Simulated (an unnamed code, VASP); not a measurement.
H2CO2 in VASP and in the unnamed code

```xyz
5
Lattice="12.6897 0.0000 0.0000 0.0000 13.1897 0.0000 0.0000 0.0000 13.6897" Properties=species:S:1:pos:R:3 pbc="T T T"
O     6.7958    6.5802    5.9637
O     6.3282    5.4001    7.8129
C     6.2867    6.4408    7.2169
H     6.6593    7.4981    5.6657
H     5.8381    7.3767    7.6191
```

Alike in both runs: task single point; functional RPBE; k mesh 1 × 1 × 1; occupations gaussian, width 0.005 eV; no spin polarisation.

|  | VASP | unnamed code |
| --- | --- | --- |
| version | VASP 6.6.1 | unnamed code |
| potentials or method | VASP PAW PBE potentials, release 64 (O, C, H) | scalar-relativistic, plane waves, PAW |
| plane-wave cutoff (eV) | 520 | 420 |
| valence electrons in the cell | 18 | 18 |

|  | VASP | unnamed code | unnamed code less VASP |
| --- | --- | --- | --- |
| rms of the force components (eV/Å) | 0.328 | 0.158 | -0.1705 |

VASP's potentials were made for PBE, not for RPBE. With one functional, cell and mesh, what is left measures potentials, basis and numerics.

Noted on VASP's run: the standard files for N, O and F lose accuracy on very short bonds.

Cost of the runs:

|  | VASP | unnamed code |
| --- | --- | --- |
| wall time | not given | 2.1 s |
| run on | 1 core | 2 threads |
| processor | Intel Xeon Platinum 8375C (Ice Lake) | AMD EPYC 7R13 (Zen 3) |
| GPUs | none | 1 NVIDIA H100 GPU |
| launch command | `mpirun -np 1 vasp_gam > vasp.out` | not recorded |

Each run was timed once on a shared host, so it is rough. A time includes anything else that the run computed. The unnamed code was a development build.
